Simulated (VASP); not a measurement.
**Pd: single point with PBE**

Crystal: Pd.

```
Pd
1.0
     0.00000    1.97203    1.97203
     1.97203    0.00000    1.97203
     1.97203    1.97203    0.00000
Pd
1
Cartesian
  0.0000 0.0000 0.0000
```

```
Program                : VASP 6.6.1
Task                   : single point
Functional             : PBE
Potentials or basis    : VASP PAW PBE potentials, release 64 (Pd)
Cutoff                 : 500 eV
k mesh                 : 19 × 19 × 19
Occupations            : fermi-dirac, width 0.05 eV
Spin                   : no spin polarisation
Dipole correction      : no
Further INCAR settings : ALGO = Normal; EDIFF = 1e-06; NBANDS = 11
```

The pressure is -0.2 GPa and the band gap on the k mesh is zero (bands 5 and 6 overlap by 1.47 eV).

Levels at points of the mesh, in eV from the Fermi level:
```
           k point  band 2  band 3  band 4  band 5  band 6  band 7  band 8  band 9
(0.00, 0.00, 0.00)   -2.68   -2.68   -2.68   -1.17   -1.17   17.15   21.70   21.70
```

Wall time 35 s on 1 thread of Intel(R) Xeon(R) Processor (Emerald Rapids), with other jobs on the host, peak memory 0.15 GiB.
